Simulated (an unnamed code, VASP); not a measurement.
**Two plane-wave programs on Ga27Sb26P**

```
Ga P Sb
1.0
     0.00000    9.17700    9.17700
     9.17700    0.00000    9.17700
     9.17700    9.17700    0.00000
Ga P Sb
27 1 26
Direct
  0.00634 0.00634 0.00634
  0.00634 0.00634 0.31432
  0.00016 0.00016 0.66651
  0.00634 0.31432 0.00634
  0.00060 0.33305 0.33305
  0.00060 0.33305 0.66663
  0.00016 0.66651 0.00016
  0.00060 0.66663 0.33305
  0.00016 0.66651 0.66651
  0.31432 0.00634 0.00634
  0.33305 0.00060 0.33305
  0.33305 0.00060 0.66663
  0.33305 0.33305 0.00060
  0.33333 0.33333 0.33333
  0.33305 0.33305 0.66663
  0.33305 0.66663 0.00060
  0.33305 0.66663 0.33305
  0.33355 0.66659 0.66659
  0.66651 0.00016 0.00016
  0.66663 0.00060 0.33305
  0.66651 0.00016 0.66651
  0.66663 0.33305 0.00060
  0.66663 0.33305 0.33305
  0.66659 0.33355 0.66659
  0.66651 0.66651 0.00016
  0.66659 0.66659 0.33355
  0.66659 0.66659 0.66659
  0.08333 0.08333 0.08333
  0.08308 0.08308 0.41378
  0.08308 0.08308 0.75339
  0.08308 0.41378 0.08308
  0.08331 0.41667 0.41667
  0.08308 0.41378 0.75339
  0.08308 0.75339 0.08308
  0.08308 0.75339 0.41378
  0.08345 0.74996 0.74996
  0.41378 0.08308 0.08308
  0.41667 0.08331 0.41667
  0.41378 0.08308 0.75339
  0.41667 0.41667 0.08331
  0.41667 0.41667 0.41667
  0.41646 0.41646 0.75021
  0.41378 0.75339 0.08308
  0.41646 0.75021 0.41646
  0.41646 0.75021 0.75021
  0.75339 0.08308 0.08308
  0.75339 0.08308 0.41378
  0.74996 0.08345 0.74996
  0.75339 0.41378 0.08308
  0.75021 0.41646 0.41646
  0.75021 0.41646 0.75021
  0.74996 0.74996 0.08345
  0.75021 0.75021 0.41646
  0.74996 0.74996 0.74996
```

Alike in both runs: functional PBE; k mesh 2 × 2 × 2; occupations fermi-dirac, width 0.01 eV; no spin polarisation.

The unnamed code relaxed the structure, and its values are those at the end. VASP's run is a single point on that final structure, the one shown.

```csv
,VASP,unnamed code
version,VASP 6.6.1,unnamed code
potentials or method,"VASP PAW PBE potentials, release 64 (Ga_d, P, Sb)","plane-wave PAW, scalar-relativistic"
plane-wave cutoff (eV),400,420
valence electrons in the cell,486,746
```

```csv
,VASP,unnamed code,unnamed code less VASP
rms of the force components (eV/Å),0.003,0.003,-0.0003
```

VASP's potentials hold 486 valence electrons a cell and the unnamed code's 746, so a difference there can come from the potentials and not from the codes. The unnamed code's warnings: stress scf threshold loose.

Neither program's run includes spin-orbit coupling.

Time and hardware:

- unnamed code: 235 s of wall time on 4 threads of an Arm Neoverse V2, started by `dft run input.yaml --threads 4 --pin off --max-ram 8192MiB --backend cpu --events-out ev --progress --plain --runs-dir out`.

Each time is that of a single run on a host shared with other jobs, which can slow it. The unnamed code's time covers its whole relaxation, of 4 steps. The unnamed code was a development build. These times show the scale of the cost.
